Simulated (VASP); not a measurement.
# Ga16Sb15 (a cell with a defect) in VASP: notebook

Runs on Ga16Sb15 (a cell with a defect). Level: PBE. Tasks: single point.

Everything below comes from runs of VASP 6.6.1. Logs are shortened: lines on timing, memory, paths and dates and some standing lists are left out, and cuts for length are marked.

## (1) The cell of the first run

The cell holds a defect, 31 atoms: a = 10.622 Å, b = 10.622 Å, c = 10.622 Å, α = 109.47°, β = 109.47°, γ = 109.47°.

## (2) Single point, PBE, collinear spin

INCAR

```
SYSTEM = Ga16Sb15
PREC = Accurate
ENCUT = 400
EDIFF = 1E-6
ISMEAR = -1
SIGMA = 0.01
LREAL = Auto
LASPH = .TRUE.
NELM = 200
ALGO = Normal
ISIF = 2
LWAVE = .FALSE.
LCHARG = .TRUE.
ISPIN = 2
MAGMOM = 0.03 0.03 0.03 0.03 0.03 0.03 0.03 0.03 0.03 0.03 0.03 0.03 0.03 0.03 0.03 0.03 0.02 0.02 0.02 0.02 0.02 0.02 0.02 0.02 0.02 0.02 0.02 0.02 0.02 0.02 0.02
LORBIT = 11
NUPDOWN = 1.0
GGA = PE
LELF = .TRUE.
LVHAR = .TRUE.
NBANDS = 166
GGA_COMPAT = .FALSE.
```

KPOINTS

```
regular mesh
0
G
  1 1 1
  0 0 0
```

POSCAR

```
Ga16Sb15
1.0
   -6.1326088200      6.1326088200     -6.1326088200
    6.1326088200      6.1326088200      6.1326088200
    6.1326088200     -6.1326088200     -6.1326088200
Ga Sb
16 15
Direct
    0.0031234624     -0.0024079659      0.0030289941
   -0.0039594648      0.2494745315      0.7439476762
   -0.0044933371      0.4940149596      0.5000546139
    0.0044639928      0.7541540794      0.2485825769
    0.2557668721      0.0053869826      0.7512492861
    0.3013538396      0.2501635112      0.4994890562
    0.2552044218      0.5017287019      0.2552049809
    0.2480132178      0.7538704390      0.0040751150
    0.5013900273      0.0556852512      0.5006002486
    0.4990442933      0.2488505056      0.3022927522
    0.5001235247      0.4943454453     -0.0038207538
    0.4997731752      0.7458597583      0.7442173480
    0.7516335439      0.0053278318      0.2558678064
    0.7438791441      0.2497255807     -0.0037845386
    0.6962954807      0.4450639027      0.6967390910
    0.7437551404      0.7449908287      0.4998036359
    0.0129919399      0.0096166712      0.2593682760
   -0.0005814882      0.2497255044     -0.0003954362
   -0.0135957748      0.4962044751      0.7467873403
   -0.0003320574      0.7497508421      0.4998595661
    0.2592248352      0.0093969197      0.0125390163
    0.2536297940      0.2499420039      0.7399133074
    0.2528769839      0.4903482564      0.4996366556
    0.2609364796      0.7644665012      0.2608270029
    0.5001680352      0.0033436873      0.7395642935
    0.4993162374      0.4892865319      0.2530780828
    0.4996636781      0.7499098509     -0.0000697279
    0.7398851304      0.0026492574      0.5000331007
    0.7394117758      0.2494978514      0.2534871327
    0.7468929816      0.4966604910     -0.0128499952
    0.7457764427      0.7351103680      0.7461264997
```

Potentials or basis: VASP PAW PBE potentials, release 64 (Ga_d, Sb).

Launch:

```sh
> cat potpaw_PBE.64/Ga_d/POTCAR potpaw_PBE.64/Sb/POTCAR > POTCAR
> mpirun -np 1 vasp_gam > vasp.out
```

OUTCAR:

```text
SYSTEM = Ga16Sb15
   PREC = Accurate
   ENCUT = 400
   EDIFF = 1E-6
   ISMEAR = -1
   LREAL = Auto
   LASPH = .TRUE.
   NELM = 200
   ISIF = 2
   ISPIN = 2
   LORBIT = 11
   NUPDOWN = 1.0
   GGA = PE

 ion  position               nearest neighbor table
   1  0.003  0.998  0.003-  21 2.65  17 2.65  18 2.70  31 2.75
   2  0.996  0.249  0.744-  28 2.65  19 2.65  18 2.70  22 2.75
   3  0.996  0.494  0.500-  19 2.65  29 2.65  20 2.70  23 2.75
   4  0.004  0.754  0.249-  24 2.65  17 2.65  20 2.70  30 2.75
   5  0.256  0.005  0.751-  25 2.65  22 2.65  20 2.70  21 2.75
   6  0.301  0.250  0.499-  22 2.76  17 2.77  23 2.77
   7  0.255  0.502  0.255-  23 2.65  26 2.65  18 2.70  24 2.75
   8  0.248  0.754  0.004-  21 2.65  24 2.65  27 2.70  19 2.75
   9  0.501  0.056  0.501-  28 2.77  25 2.78  24 2.78
  10  0.499  0.249  0.302-  29 2.77  21 2.77  26 2.77
  11  0.500  0.494  0.996-  30 2.65  22 2.65  27 2.70  26 2.75
  12  0.500  0.746  0.744-  23 2.65  31 2.65  27 2.70  25 2.75
  13  0.752  0.005  0.256-  28 2.65  29 2.65  27 2.70  17 2.75
  14  0.744  0.250  0.996-  30 2.65  25 2.65  18 2.70  29 2.75
  15  0.696  0.445  0.697-  19 2.77  30 2.77  31 2.78
  16  0.744  0.745  0.500-  26 2.65  31 2.65  20 2.70  28 2.75
  17  0.013  0.010  0.259-   4 2.65   1 2.65  13 2.75   6 2.77
  18  0.999  0.250  1.000-  14 2.70   2 2.70   7 2.70   1 2.70
  19  0.986  0.496  0.747-   2 2.65   3 2.65   8 2.75  15 2.77
  20  1.000  0.750  0.500-  16 2.70   4 2.70   5 2.70   3 2.70
  21  0.259  0.009  0.013-   8 2.65   1 2.65   5 2.75  10 2.77
[... 8 lines left out ...]
  30  0.747  0.497  0.987-  14 2.65  11 2.65   4 2.75  15 2.77
  31  0.746  0.735  0.746-  16 2.65  12 2.65   1 2.75  15 2.78

  LATTYP: Found a body centered cubic cell.
 ALAT       =    12.2652176400

  Lattice vectors:

 A1 = (  -6.1326088200,   6.1326088200,  -6.1326088200)
 A2 = (   6.1326088200,   6.1326088200,   6.1326088200)
 A3 = (   6.1326088200,  -6.1326088200,  -6.1326088200)

Analysis of symmetry for initial positions (statically):
=====================================================================
 Subroutine PRICEL returns:
 Original cell was already a primitive cell.

 Routine SETGRP: Setting up the symmetry group for a
 body centered cubic supercell.

 Subroutine GETGRP returns: Found  1 space group operations
 (whereof  1 operations were pure point group operations)
 out of a pool of 48 trial point group operations.

The static configuration has the point symmetry C_1 .

Analysis of symmetry for dynamics (positions and initial velocities):
=====================================================================
 Subroutine PRICEL returns:
 Original cell was already a primitive cell.

 Routine SETGRP: Setting up the symmetry group for a
 body centered cubic supercell.

 Subroutine GETGRP returns: Found  1 space group operations
 (whereof  1 operations were pure point group operations)
 out of a pool of 48 trial point group operations.

The dynamic configuration has the point symmetry C_1 .

Analysis of structural, dynamic, and magnetic symmetry:
=====================================================================
 Subroutine PRICEL returns:
 Original cell was already a primitive cell.

 Routine SETGRP: Setting up the symmetry group for a
 body centered cubic supercell.

 Subroutine GETGRP returns: Found  1 space group operations
 (whereof  1 operations were pure point group operations)
 out of a pool of 48 trial point group operations.

The overall configuration has the point symmetry C_1 .

 Subroutine INISYM returns: Found  1 space group operations
 (whereof  1 operations are pure point group operations),
 and found     1 'primitive' translations

----------------------------------------------------------------------------------------

                                     Primitive cell

  volume of cell :     922.5625

  direct lattice vectors                    reciprocal lattice vectors
    -6.132608820  6.132608820 -6.132608820     0.000000000  0.081531370 -0.081531370
     6.132608820  6.132608820  6.132608820     0.081531370  0.081531370  0.000000000
     6.132608820 -6.132608820 -6.132608820     0.081531370  0.000000000 -0.081531370

  length of vectors
    10.621990059 10.621990059 10.621990059     0.115302769  0.115302769  0.115302769

  position of ions in fractional coordinates (direct lattice)
     0.003123462  0.997592034  0.003028994
     0.996040535  0.249474531  0.743947676
     0.995506663  0.494014960  0.500054614
     0.004463993  0.754154079  0.248582577
     0.255766872  0.005386983  0.751249286
     0.301353840  0.250163511  0.499489056
[... 23 lines left out ...]
     0.746892982  0.496660491  0.987150005
     0.745776443  0.735110368  0.746126500
[... 70 lines left out ...]
   NGX,Y,Z   is equivalent  to a cutoff of  10.96, 10.96, 10.96 a.u.
   NGXF,Y,Z  is equivalent  to a cutoff of  21.91, 21.91, 21.91 a.u.
 SYSTEM =  Ga16Sb15
   PREC   = accura    normal or accurate (medium, high low for compatibility)
   ISTART =      0    job   : 0-new  1-cont  2-samecut
   ICHARG =      2    charge: 1-file 2-atom 10-const
   ISPIN  =      2    spin polarized calculation?
   LNONCOLLINEAR =      F non collinear calculations
   LSORBIT =      F    spin-orbit coupling
   LASPH  =      T    aspherical Exc in radial PAW
   ENCUT  =  400.0 eV  29.40 Ry    5.42 a.u.  17.32 17.32 17.32*2*pi/ulx,y,z
   NELM   =    200;   NELMIN=  2; NELMDL= -5     # of ELM steps
   EDIFF  = 0.1E-05   stopping-criterion for ELM
   LREAL  =      T    real-space projection
   EDIFFG = 0.1E-04   stopping-criterion for IOM
   NSW    =      0    number of steps for IOM
[... 5 lines left out ...]
   TEBEG  =    0.0;   TEEND  =   0.0 temperature during run
   PSTRESS=    0.0 pullay stress
   NELECT =     283.0000    total number of electrons
   NUPDOWN=       1.0000    fix difference up-down
   EMIN   =  10.00;   EMAX   =-10.00  energy-range for DOS
   EFERMI =   0.00;   METHOD = LEGACY
   ISMEAR =    -1;   SIGMA  =   0.01  broadening in eV -4-tet -1-fermi 0-gaus
   EFERMI_NEDOS =   21; number of points for ismear=-14 and -15
   IALGO  =     38    algorithm
   IMIX   =      4    mixing-type and parameters
     AMIX     =   0.40;   BMIX     =  1.00
     AMIX_MAG =   1.60;   BMIX_MAG =  1.00
  volume/ion in A,a.u.               =      29.76       200.83
  Fermi-wavevector in a.u.,A,eV,Ry     =   1.104091  2.086430 16.585746  1.219018
  Thomas-Fermi vector in A             =   2.240559
   LORBIT       =     11    0 simple, 1 ext, 2 COOP (PROOUT), +10 PAW based schemes
   GGA     = PE    functional components
   LHFCALC =     F    Hartree Fock is set to
   AEXX    =    0.0000 exact exchange contribution
   IVDW    =     0    specifies the selected vdW correction
   LEPSILON=     F    determine dielectric tensor
   LRPA    =     F    only Hartree local field effects (RPA)
 spin polarized calculation
  energy-cutoff  :      400.00
  volume of cell :      922.56
 maximum number of plane-waves:      8379
 NGX is ok and might be reduce to    70
   NGX = 35   NGY = 35   NGZ = 35

 number of electron     283.0000002 magnetization       1.0000159

 Free energy of the ion-electron system (eV)
  ---------------------------------------------------
  ext. energy  EPLUGINS =         0.00000000
  ---------------------------------------------------
  free energy    TOTEN  =      -108.55581087 eV

  energy without entropy =     -108.55576452  energy(sigma->0) =     -108.55578770

 E-fermi :   4.3075     XC(G=0):  -8.9331

 val. band max:        4.9202294659   @ k =   0.0000   0.0000   0.0000
 cond. band min:       4.9968295495   @ k =   0.0000   0.0000   0.0000
 fundamental gap:      0.0766000836
 Fermi energy:         5.0038003024

 spin component 1

 k-point     1 :       0.0000    0.0000    0.0000
  band No.  band energies     occupation
      1     -10.5633      1.00000
      2     -10.5631      1.00000
      3     -10.5497      1.00000
      4     -10.5494      1.00000
      5     -10.5487      1.00000
      6     -10.5466      1.00000
[... 145 lines left out ...]
    152       6.4762      0.00000
    153       6.4798      0.00000
 Fermi energy:         4.3074631736

 spin component 2

 k-point     1 :       0.0000    0.0000    0.0000
  band No.  band energies     occupation
      1     -10.5557      1.00000
      2     -10.5555      1.00000
      3     -10.5422      1.00000
      4     -10.5416      1.00000
      5     -10.5408      1.00000
      6     -10.5364      1.00000
[... 145 lines left out ...]
    152       6.5042      0.00000
    153       6.5078      0.00000
 [bands above 153 left out]

------------------------ aborting loop because EDIFF is reached ----------------------------------------

  FORCE on cell =-STRESS in cart. coord.  units (eV):
  Direction    XX          YY          ZZ          XY          YZ          ZX
  --------------------------------------------------------------------------------------
  -------------------------------------------------------------------------------------
  Total        4.1799078      4.1502710      4.1975822      0.0007124      0.0100129      0.0203833
  in kB        7.2590787      7.2076095      7.2897732      0.0012372      0.0173891      0.0353989
  external PRESSURE =       7.2521538 kB  Pullay stress =       0.0000000 kB

 VOLUME and BASIS-vectors are now :
 -----------------------------------------------------------------------------
  energy-cutoff  :      400.00
  volume of cell :      922.56
      direct lattice vectors                 reciprocal lattice vectors
    -6.132608820  6.132608820 -6.132608820     0.000000000  0.081531370 -0.081531370
     6.132608820  6.132608820  6.132608820     0.081531370  0.081531370  0.000000000
     6.132608820 -6.132608820 -6.132608820     0.081531370  0.000000000 -0.081531370

 POSITION                                       TOTAL-FORCE (eV/Angst)
 -----------------------------------------------------------------------------------
      6.11726      6.11842      6.08011        -0.000142     -0.002132      0.003344
     -0.01606      3.07592     -9.14074         0.000024      0.000417     -0.004492
     -0.00881      6.06801     -6.14209        -0.001869      0.002734     -0.001343
      6.12202      3.12785      3.07310        -0.001892     -0.003328      0.001207
      3.07164     -3.00556     -6.14260         0.001725     -0.003427     -0.001537
      2.74924      0.31907     -3.37710        -0.007342      0.005564     -0.008398
[... 23 lines left out ...]
      4.51923      1.57242     -7.58838        -0.003692      0.001253     -0.004243
      4.51029      4.50600     -4.64111         0.003535      0.001722     -0.003142
 -----------------------------------------------------------------------------------
    total drift:                               -0.011779     -0.004371     -0.007883

  FREE ENERGIE OF THE ION-ELECTRON SYSTEM (eV)
  ---------------------------------------------------
  free  energy   TOTEN  =      -108.5558108716 eV

  energy  without entropy=     -108.5557645207  energy(sigma->0) =     -108.55578770

 total charge

# of ion       s       p       d       tot
------------------------------------------
    1        0.919   0.733   9.956  11.608
    2        0.919   0.733   9.956  11.609
    3        0.919   0.734   9.956  11.608
    4        0.919   0.734   9.956  11.609
    5        0.919   0.734   9.956  11.608
    6        0.986   0.562   9.943  11.491
[... 23 lines left out ...]
   30        1.142   1.306   0.024   2.471
   31        1.142   1.304   0.024   2.471
--------------------------------------------------
tot         32.083  30.665 159.593 222.341

 magnetization (x)

# of ion       s       p       d       tot
------------------------------------------
    1        0.030   0.002  -0.000   0.032
    2        0.030   0.002  -0.000   0.032
    3        0.030   0.002  -0.000   0.031
    4        0.030   0.002  -0.000   0.032
    5        0.030   0.002  -0.000   0.032
    6        0.006   0.019   0.000   0.025
[... 23 lines left out ...]
   30        0.016   0.002   0.000   0.018
   31        0.016   0.001   0.000   0.017
--------------------------------------------------
tot          0.630   0.124   0.001   0.754
```

It took 8.8 min on 1 thread of Oxide Virtual Turin-like, shared host; peak memory 0.92 GiB.

What came out:

```yaml
Free_energy: -108.5558 eV
Pressure: 0.7 GPa
Largest_force: 0.012 eV/Å
Net_moment: 1.00 μB per cell
Site_moments: Ga +0.03; Sb +0.02 μB
Valence_electrons_inside_the_program's_atomic_spheres: Ga 11.61, 11.49, 11.48 (each value once); Sb 2.47, 2.48 (each value once)
```

Forces on the atoms (eV/Å):
```
Ga   0.000 -0.002  0.003
Ga   0.000  0.000 -0.004
Ga  -0.002  0.003 -0.001
Ga  -0.002 -0.003  0.001
Ga   0.002 -0.003 -0.002
Ga  -0.007  0.006 -0.008
Ga   0.001  0.001  0.005
Ga  -0.005 -0.002  0.001
Ga   0.005  0.002  0.005
Ga   0.007 -0.004 -0.005
Ga   0.004 -0.002 -0.001
Ga   0.004  0.001  0.001
Ga  -0.004  0.002  0.000
Ga   0.001 -0.001 -0.005
Ga  -0.005 -0.004  0.007
Ga   0.002  0.005  0.002
Sb   0.002 -0.002 -0.005
Sb  -0.001 -0.002  0.001
Sb   0.004 -0.007 -0.001
Sb   0.000 -0.002  0.000
Sb  -0.003  0.001 -0.005
Sb  -0.006  0.001  0.004
Sb  -0.003  0.001  0.001
Sb   0.007  0.009 -0.004
Sb  -0.003  0.007  0.006
Sb  -0.002  0.001  0.003
Sb   0.001 -0.001 -0.001
Sb   0.005 -0.004  0.003
Sb  -0.002 -0.004  0.005
Sb  -0.004  0.001 -0.004
Sb   0.004  0.002 -0.003
```

Caveat: the k points lie up to 0.72 Å⁻¹ apart; spin-orbit coupling is left out, which moves the levels of the heavy elements; the total moment is fixed, so each spin has its own Fermi level and the state may be an excited one.

## (3) Single point, PBE, collinear spin

INCAR

```
SYSTEM = Ga16Sb15
  PREC = Accurate
  ENCUT = 400
  EDIFF = 1E-6
  ISMEAR = -1
  SIGMA = 0.01
  LREAL = Auto
  LASPH = .TRUE.
  NELM = 200
  ALGO = Normal
  ISIF = 2
  LWAVE = .FALSE.
  LCHARG = .TRUE.
  ISPIN = 2
  MAGMOM = 0.03 0.03 0.03 0.03 0.03 0.03 0.03 0.03 0.03 0.03 0.03 0.03 0.03 0.03 0.03 0.03 0.02 0.02 0.02 0.02 0.02 0.02 0.02 0.02 0.02 0.02 0.02 0.02 0.02 0.02 0.02
  LORBIT = 11
  NUPDOWN = 1.0
  GGA = PE
  LELF = .TRUE.
  LVHAR = .TRUE.
  NBANDS = 166
  GGA_COMPAT = .FALSE.
```

KPOINTS

```
Automatic mesh
0
G
  1 1 1
  0 0 0
```

POSCAR

```
Ga16Sb15
1.0
   -6.1326088200      6.1326088200     -6.1326088200
    6.1326088200      6.1326088200      6.1326088200
    6.1326088200     -6.1326088200     -6.1326088200
Ga Sb
16 15
Direct
    0.0027230547      0.0001938329      0.0547048002
    0.0023374167      0.2472012163      0.7509859895
    0.0022757931      0.5011039413      0.4970679374
    0.0030468823      0.8053606706      0.2501718075
    0.2464159554      0.0034040008      0.7478455344
    0.1930948973      0.1974183767      0.4473934331
    0.2463801714      0.4980007969      0.2533331450
    0.2548328981      0.7571451129      0.0069795229
    0.4963449225      0.0024503870      0.4960042677
    0.4962449179      0.2462436310      0.2522087001
    0.5073661545      0.5076182642      0.0015353548
    0.5072993698      0.7516612443      0.7572690328
    0.8066783296      0.0074736486      0.2571455595
    0.7571619951      0.2538318829      0.0082962406
    0.7491307835      0.5042992658      0.7541755500
    0.7572048991      0.7584561674      0.5035417990
    0.4843906619      0.2479055306      0.4977004868
    0.0017720001      0.2411869640      0.0076449227
    0.0018452878      0.5018097387      0.7516769176
    0.0018451565      0.7577621465      0.4909538009
    0.2421391142      0.0010681843      0.0043573521
    0.2488403167      0.2507052750      0.7405264582
    0.2486863144      0.4904967537      0.5005148340
    0.2422391487      0.7545380903      0.2509319740
    0.5016030624      0.0022901449      0.7519630318
    0.5015414592      0.5022408982      0.2520315295
    0.5187465441      0.7646326231      0.0143543586
    0.7550723567      0.0039445563      0.4946981715
    0.7549929663      0.2449475066      0.2537361487
    0.7618536474      0.5149191245      0.0107747723
    0.7617262685      0.7607820690      0.7645089513
```

Potentials or basis: VASP PAW PBE potentials, release 64 (Ga_d, Sb).

Launch:

```sh
> cat potpaw_PBE.64/Ga_d/POTCAR potpaw_PBE.64/Sb/POTCAR > POTCAR
> mpirun -np 1 vasp_gam > vasp.out
```

It took 12 min on 1 thread of Oxide Virtual Turin-like, shared host; peak memory 0.91 GiB.

The run converged. Its results:

* Free energy: -108.5557 eV
* Pressure: 0.7 GPa
* Largest force: 0.027 eV/Å
* Net moment: 1.00 μB per cell
* Site moments: Ga +0.03; Sb +0.02 μB
* Valence electrons inside the program's atomic spheres: Ga 11.49, 11.61, 11.48 (each value once); Sb 2.47, 2.48 (each value once)

Forces in eV/Å, atoms in the order of the input:
```
Ga  -0.007 -0.013  0.003
Ga   0.003 -0.005 -0.002
Ga   0.002  0.000  0.004
Ga  -0.005 -0.009  0.012
Ga   0.005 -0.010  0.000
Ga   0.006 -0.010  0.007
Ga   0.002 -0.001  0.008
Ga  -0.001  0.002 -0.004
Ga  -0.007 -0.001 -0.005
Ga  -0.006  0.004  0.000
Ga  -0.003 -0.003  0.002
Ga  -0.003 -0.005  0.003
Ga  -0.010 -0.001 -0.005
Ga   0.002 -0.001  0.002
Ga  -0.005 -0.009  0.008
Ga   0.004 -0.002 -0.001
Sb   0.015  0.003  0.003
Sb  -0.012  0.003 -0.006
Sb   0.001  0.006  0.001
Sb  -0.003  0.002 -0.002
Sb   0.007 -0.012 -0.001
Sb  -0.007  0.008  0.011
Sb  -0.010 -0.001 -0.013
Sb  -0.002 -0.004  0.008
Sb  -0.002  0.006  0.000
Sb   0.000  0.004 -0.003
Sb   0.015  0.014 -0.006
Sb  -0.003  0.006  0.007
Sb   0.000 -0.002  0.003
Sb   0.008  0.014 -0.019
Sb   0.015  0.017 -0.014
```

Caveat: the k points lie up to 0.72 Å⁻¹ apart; spin-orbit coupling is left out, which moves the levels of the heavy elements; the total moment is fixed, so each spin has its own Fermi level and the state may be an excited one.
